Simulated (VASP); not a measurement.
Si24NO46 (a cell with a defect), 71 atoms in the cell. The cell holds a defect, 71 atoms: a = 9.902 Å, b = 9.902 Å, c = 10.886 Å, α = 90.00°, β = 90.00°, γ = 120.00°. 

* Program: VASP 6.6.1
* Task: single point
* Functional: PBEsol
* Potentials or basis: VASP PAW PBE potentials, release 64 (Si, O, N)
* Cutoff: 520 eV
* k mesh: 1 × 1 × 1, shifted
* Occupations: fermi-dirac, width 0.05 eV
* Spin: collinear spin
* Dipole correction: no
* Further INCAR settings: LREAL = Auto; ALGO = Normal; EDIFF = 1e-06; NBANDS = 234; ISYM = 0

Potentials or basis: VASP PAW PBE potentials, release 64 (Si, O, N).

The run is started by

```bash
$ cat potpaw_PBE.64/Si/POTCAR potpaw_PBE.64/O/POTCAR potpaw_PBE.64/N/POTCAR > POTCAR
$ mpirun -np 1 vasp_std > vasp.out
```

Hardware: 1 × NVIDIA H100 80GB with 1 thread of AMD EPYC 7R13 Processor (Zen 3) (shared host).

Task: How long does it take, and how much memory?

Result: Wall time 7.7 min on 1 × NVIDIA H100 80GB with 1 thread of AMD EPYC 7R13 Processor (Zen 3), on a shared host, peak memory 2.9 GiB. Counts: scf iterations 20, k points 6.
